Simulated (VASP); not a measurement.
BaO3: single point with PBE

Crystal: BaO3.

```
Ba O
1.0
     3.42603    0.00000    0.00000
     0.00000    3.42603    0.00000
     0.00000    0.00000    5.29518
Ba O
1 3
Direct
  0.00000 0.00000 0.50000
  0.50000 0.50000 0.00000
  0.00000 0.00000 0.90347
  0.00000 0.00000 0.09653
```

The cell was generated, and may not be a known phase.

```yaml
Program: VASP 6.6.1
Task: single point
Functional: PBE
Potentials_or_basis: VASP PAW PBE potentials, release 64 (Ba_sv, O)
Cutoff: 600 eV
k_mesh: 6 × 6 × 4
Occupations: gaussian, width 0.1 eV
Spin: no spin polarisation
```

```
Pressure               : 52.7 GPa
Largest force          : 27.921 eV/Å
Band gap on the k mesh : zero (bands 14 and 15 overlap by 0.75 eV)
```

Forces in eV/Å, atoms in the order of the input:
```
Ba    0.000   0.000   0.000
O     0.000   0.000   0.000
O     0.000   0.000 -27.921
O     0.000   0.000  27.921
```

Stress tensor (GPa, compression positive):
```
 13.61   0.00   0.00
  0.00  13.61   0.00
  0.00   0.00 130.95
```

Levels at points of the mesh, in eV from the Fermi level:
```csv
k point,band 10,band 11,band 12,band 13,band 14,band 15,band 16,band 17,band 18,band 19
"(0.00, 0.00, 0.00)",-9.17,-1.45,-0.50,-0.50,-0.35,0.11,0.11,0.38,7.79,7.90
"(0.50, 0.00, 0.00)",-9.01,-3.11,-1.21,-0.37,-0.34,0.45,1.56,4.29,4.71,4.97
"(0.50, 0.50, 0.00)",-8.86,-1.59,-1.59,-1.26,-0.86,-0.25,-0.25,5.23,5.23,10.08
"(0.00, 0.00, 0.50)",-6.23,-2.27,0.10,0.10,0.28,0.28,0.43,1.04,6.08,6.55
"(0.50, 0.00, 0.50)",-6.18,-2.05,-0.99,-0.30,0.35,0.74,1.15,2.05,4.15,5.83
"(0.50, 0.50, 0.50)",-6.00,-2.27,-0.33,-0.33,-0.22,-0.22,0.63,3.37,3.37,8.67
```

Run time: 46 s on 1 thread of Oxide Virtual Turin-like Processor, with other jobs on the host, peak memory 0.16 GiB.

Caveat: the standard files for N, O and F lose accuracy on very short bonds; the stress differs along the axes, from 14 to 131 GPa; spin-orbit coupling is left out, which moves the levels of the heavy elements; forces of over 1 eV/Å act on the atoms, so gaps and moduli don't describe the material at rest.
